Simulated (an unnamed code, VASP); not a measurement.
## Two plane-wave programs on Hf6Al2O15

```
Al Hf O
1.0
    10.58528    0.39732   -0.63521
     0.19062    5.13327    0.17745
    -0.30640    0.17848    5.16224
Al Hf O
2 6 15
Direct
  0.99759 0.12697 0.25997
  0.24638 0.35782 0.61064
  0.51163 0.32348 0.21694
  0.74275 0.25540 0.79234
  0.27077 0.80814 0.08273
  0.74529 0.76076 0.29082
  0.48605 0.84266 0.66890
  0.97749 0.67272 0.80553
  0.64834 0.04194 0.48312
  0.08064 0.89729 0.08152
  0.58219 0.04774 0.95624
  0.34114 0.54445 0.40543
  0.83999 0.48280 0.54969
  0.41829 0.58525 0.93332
  0.91594 0.36552 0.01849
  0.17060 0.57239 0.81794
  0.66970 0.48680 0.05286
  0.11300 0.28351 0.42471
  0.59350 0.54624 0.51054
  0.39947 0.02988 0.32323
  0.91421 0.93297 0.47676
  0.32231 0.06649 0.79592
  0.82876 0.89740 0.96708
```

Alike in both runs: functional PBE; k mesh 2 × 6 × 6; occupations gaussian, width 0.02 eV; no spin polarisation.

The unnamed code relaxed the structure, and its values are those at the end. VASP's run is a single point on that final structure, the one shown.

|  | VASP | unnamed code |
| --- | --- | --- |
| version | VASP 6.6.1 | unnamed code |
| potentials or method | VASP PAW PBE potentials, release 64 (Al, Hf_pv, O) | scalar-relativistic, plane waves, PAW |
| plane-wave cutoff (eV) | 600 | 420 |
| valence electrons in the cell | 156 | 252 |

VASP gave:

```
gap on the k mesh at the Fermi level (eV) : 4.06
least direct gap on the mesh (eV)         : 4.07
pressure (GPa)                            : -2.5
rms of the force components (eV/Å)        : 0.057
```

Question: What did the unnamed code give for the same quantities?

Answer: gap on the k mesh at the Fermi level (eV): 4.11; least direct gap on the mesh (eV): 4.12; pressure (GPa): 0.0; rms of the force components (eV/Å): 0.000.

VASP's potentials hold 156 valence electrons a cell and the unnamed code's 252, so a difference there can come from the potentials and not from the codes.

Neither program's run includes spin-orbit coupling.

How long it took:

|  | unnamed code | VASP |
| --- | --- | --- |
| wall time | 253 s | not given |
| run on | 8 threads | 4 cores (one MPI rank each) |
| processor | Intel Xeon 6975P-C (Granite Rapids) | Intel Xeon Platinum 8259CL (Skylake/Cascade Lake) |
| launch command | `dft run input.yaml --threads 8 --pin off --max-ram 24576MiB --backend cpu --events-out ev --progress --plain --runs-dir out` | `mpirun -np 4 vasp_std > vasp.out` |

Each time is that of a single run on a host shared with other jobs, which can slow it. The unnamed code's time covers its whole relaxation, of 15 steps. The unnamed code was a development build. These times show the scale of the cost.
